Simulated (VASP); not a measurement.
TiAl36N36 (a cell with a defect): single point with PBE

System: TiAl36N36 (a cell with a defect).

```
Al N Ti
1.0
     9.38927    0.00000    0.00000
    -4.69464    8.13135    0.00000
     0.00000    0.00000   10.03481
Al N Ti
36 36 1
Direct
  0.22529 0.11621 0.24723
  0.11143 0.22557 0.50267
  0.22189 0.11286 0.75176
  0.11134 0.22379 0.99853
  0.21901 0.44924 0.25007
  0.10929 0.55713 0.50061
  0.22325 0.44692 0.75288
  0.10987 0.55633 0.99813
  0.22029 0.77791 0.24861
  0.11686 0.89271 0.50610
  0.22310 0.77826 0.75098
  0.11314 0.89042 0.99403
  0.55860 0.10983 0.24749
  0.44072 0.21550 0.50560
  0.55692 0.11140 0.75142
  0.44471 0.22137 0.99368
  0.50853 0.39194 0.26381
  0.43988 0.55656 0.50114
  0.55347 0.44397 0.74300
  0.45613 0.56042 0.00033
  0.54978 0.79173 0.25635
  0.44299 0.89076 0.50202
  0.55556 0.77940 0.75023
  0.44496 0.88961 0.99764
  0.89381 0.12112 0.25335
  0.77750 0.22509 0.50149
  0.88872 0.11167 0.75393
  0.77955 0.22317 0.00048
  0.88589 0.43922 0.24916
  0.77644 0.55748 0.49309
  0.88827 0.44624 0.74845
  0.76995 0.55607 0.99139
  0.94734 0.85434 0.26845
  0.77757 0.89627 0.50389
  0.89030 0.77989 0.74420
  0.77486 0.87461 0.00401
  0.22056 0.11231 0.43873
  0.11509 0.22782 0.19063
  0.22189 0.11305 0.93934
  0.11194 0.22428 0.69214
  0.21964 0.44663 0.44019
  0.10726 0.55701 0.18931
  0.22604 0.44836 0.94338
  0.11160 0.55688 0.69019
  0.22154 0.77970 0.43942
  0.13460 0.90605 0.18302
  0.22369 0.77869 0.93991
  0.11557 0.89165 0.69115
  0.55506 0.11196 0.43893
  0.43235 0.19928 0.18314
  0.55703 0.11139 0.94039
  0.44301 0.21846 0.69096
  0.54445 0.43670 0.44679
  0.44304 0.55525 0.19927
  0.54782 0.43718 0.92847
  0.44346 0.55779 0.68906
  0.55483 0.78049 0.44336
  0.44095 0.88904 0.18821
  0.55452 0.78083 0.93843
  0.44445 0.89012 0.69029
  0.89065 0.11680 0.44333
  0.77967 0.21734 0.19077
  0.88765 0.10725 0.94354
  0.77803 0.22286 0.69083
  0.88809 0.44611 0.43967
  0.72979 0.47512 0.17587
  0.88879 0.44553 0.93725
  0.77724 0.55673 0.68417
  0.89420 0.78968 0.44776
  0.78133 0.90321 0.20155
  0.89774 0.78171 0.93000
  0.77720 0.89117 0.69107
  0.70178 0.64470 0.21379
```

```
Program             : VASP 6.6.1
Task                : single point
Functional          : PBE
Potentials or basis : VASP PAW PBE potentials, release 64 (Al, N, Ti_sv)
Cutoff              : 520 eV
k mesh              : 1 × 1 × 1, shifted
Occupations         : fermi-dirac, width 0.01 eV
Spin                : no spin polarisation
```

The pressure is 5.7 GPa and the largest force is 0.155 eV/Å. The band gap on the k mesh is 0.58 eV.

Forces in eV/Å, atoms in the order of the input:
```
Al  -0.022  0.011  0.012
Al  -0.025  0.011 -0.005
Al   0.034 -0.011  0.004
Al  -0.030  0.016 -0.001
Al   0.038 -0.004 -0.012
Al  -0.023  0.013  0.003
Al   0.027 -0.012  0.009
Al  -0.022  0.008 -0.003
Al   0.032  0.000 -0.001
Al  -0.017  0.022 -0.003
Al   0.029 -0.012  0.004
Al  -0.027  0.023  0.003
Al   0.039 -0.035 -0.002
Al  -0.030  0.000  0.001
Al   0.014 -0.009  0.001
Al  -0.033  0.003  0.012
Al  -0.001 -0.014  0.019
Al  -0.021  0.021 -0.002
Al   0.024 -0.011 -0.010
Al  -0.040  0.007  0.000
Al   0.069 -0.001  0.006
Al  -0.019  0.023  0.002
Al   0.023 -0.017  0.003
Al  -0.020  0.016  0.009
Al   0.009 -0.040  0.010
Al  -0.026  0.007 -0.004
Al   0.029 -0.012  0.010
Al  -0.021  0.011  0.012
Al   0.030 -0.012 -0.010
Al  -0.033  0.018 -0.002
Al   0.018 -0.018  0.007
Al   0.004  0.012  0.000
Al  -0.003 -0.017 -0.005
Al  -0.030  0.017 -0.006
Al   0.026 -0.019 -0.008
Al  -0.010  0.042  0.009
N    0.034 -0.008 -0.008
N    0.016  0.004  0.006
N    0.039 -0.025 -0.014
N   -0.038  0.019 -0.003
N    0.029 -0.020 -0.002
N   -0.025 -0.038 -0.001
N    0.027 -0.033  0.013
N   -0.036  0.021 -0.003
N    0.040 -0.021 -0.003
N   -0.037 -0.031  0.008
N    0.038 -0.026  0.000
N   -0.048  0.022 -0.008
N    0.042 -0.032  0.000
N   -0.025  0.060  0.005
N    0.041 -0.026  0.001
N   -0.045  0.018  0.015
N    0.052 -0.013 -0.009
N   -0.076  0.066 -0.016
N    0.039  0.014  0.031
N   -0.040  0.022 -0.005
N    0.030 -0.027  0.014
N   -0.033  0.021 -0.009
N    0.028 -0.031 -0.014
N   -0.027  0.021 -0.005
N    0.045 -0.016  0.003
N   -0.036  0.035 -0.018
N    0.049 -0.007 -0.012
N   -0.040  0.025  0.005
N    0.038 -0.014 -0.006
N    0.118  0.091  0.001
N    0.034 -0.010 -0.006
N   -0.048  0.031  0.005
N    0.028 -0.037 -0.010
N   -0.059  0.005 -0.001
N    0.008 -0.029  0.019
N   -0.042  0.026  0.003
Ti  -0.116 -0.095 -0.038
```

Stress tensor (GPa, compression positive):
```
 4.63  0.84 -0.61
 0.84  7.40  0.28
-0.61  0.28  4.95
```

Levels at points of the mesh, in eV from the valence-band top:
```
           k point  band 146  band 147  band 148  band 149  band 150  band 151  band 152  band 153  band 154  band 155
(0.25, 0.25, 0.25)     -3.42     -3.36     -2.93     -0.14      0.00      0.58      1.06      1.43      1.64      1.78
```

It took 69 min on 1 thread of Oxide Virtual Turin-like Processor, with other jobs on the host, peak memory 1.1 GiB.
